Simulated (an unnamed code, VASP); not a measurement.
Two plane-wave programs on Ga3H5

The input INCAR:

```
SYSTEM = Ga3H5
PREC = Accurate
ENCUT = 600
EDIFF = 1E-6
ISMEAR = 0
SIGMA = 0.1
LREAL = .FALSE.
LASPH = .TRUE.
NELM = 80
ALGO = Normal
ISIF = 3
LWAVE = .FALSE.
LCHARG = .FALSE.
GGA = PE
IBRION = 2
NSW = 90
EDIFFG = -0.04
```

The input KPOINTS:

```
Automatic mesh
0
G
  6 6 4
  0 0 0
```

POSCAR

```
Ga3H5
1.0
    4.5315811100      0.0000000000      0.0000000000
   -2.2657905500      3.9244643600      0.0000000000
    0.0000000000      0.0000000000      6.1278892000
Ga H
3 5
Direct
    0.3333333300      0.6666666700      0.5000000000
    0.6666666700      0.3333333300      0.5000000000
    0.0000000000      0.0000000000      0.0000000000
    0.3333333300      0.6666666700      0.7780132000
    0.6666666700      0.3333333300      0.7780132000
    0.6666666700      0.3333333300      0.2219868000
    0.3333333300      0.6666666700      0.2219868000
    0.0000000000      0.0000000000      0.5000000000
```

Input for the unnamed code:

```yaml
crystal:
  lattice:
    - [4.53158111, 0.0, 0.0]
    - [-2.26579055, 3.92446436, 0.0]
    - [0.0, 0.0, 6.1278892]
  atoms:
    - { symbol: Ga, position: [0.33333333, 0.66666667, 0.5] }
    - { symbol: Ga, position: [0.66666667, 0.33333333, 0.5] }
    - { symbol: Ga, position: [0.0, 0.0, 0.0] }
    - { symbol: H, position: [0.33333333, 0.66666667, 0.7780132] }
    - { symbol: H, position: [0.66666667, 0.33333333, 0.7780132] }
    - { symbol: H, position: [0.66666667, 0.33333333, 0.2219868] }
    - { symbol: H, position: [0.33333333, 0.66666667, 0.2219868] }
    - { symbol: H, position: [0.0, 0.0, 0.5] }
basis:
  ecutwfc: 420
kpoints:
  mp_grid: { grid: [6, 6, 4] }
hamiltonian:
  xc: pbe
scf:
  occupations: { method: gaussian, width: 0.1 }
  lower_state_search: "off"
output:
  forces: true
  stress: true
  eigenvalues: true
relax:
  adjacent_minimum: "off"
  f_tol: 0.04
  max_steps: 70
  cell: { stress_tol: 0.4 }
```

Alike in both runs: task relaxation of cell and atoms; functional PBE; k mesh 6 × 6 × 4; occupations gaussian, width 0.1 eV; no spin polarisation.

|  | VASP | unnamed code |
| --- | --- | --- |
| version | VASP 6.6.1 | unnamed code |
| potentials or method | VASP PAW PBE potentials, release 64 (Ga_d, H) | scalar-relativistic, plane waves, PAW |
| plane-wave cutoff (eV) | 600 | 420 |
| valence electrons in the cell | 44 | 44 |

```tsv
	VASP	unnamed code	unnamed code less VASP
gap on the k mesh at the Fermi level, each at its own relaxed structure (eV)	none	none	-
relaxed volume (Å³/atom)	12.07	12.10	+0.031
relaxed length of the cell vector where the two differ most in proportion (Å)	5.529	5.573	+0.0446
```

A gap of «none» marks a metal or a gap that the smearing closes.

Time and hardware:

|  | unnamed code | VASP |
| --- | --- | --- |
| wall time | 75 s | not given |
| run on | 1 thread | 1 core |
| processor | Intel Xeon at 2.8 GHz (Skylake/Cascade Lake) | Intel Xeon 6975P-C (Granite Rapids) |
| launch command | `dft run input.yaml --threads 1 --pin off --max-ram 2560MiB --backend cpu --events-out ev --progress --plain --runs-dir out` | `mpirun -np 1 vasp_std > vasp.out` |

Each time is that of a single run on a host shared with other jobs, which can slow it. The unnamed code's time covers its whole relaxation, of 18 steps. The unnamed code was a development build. These times show the scale of the cost.
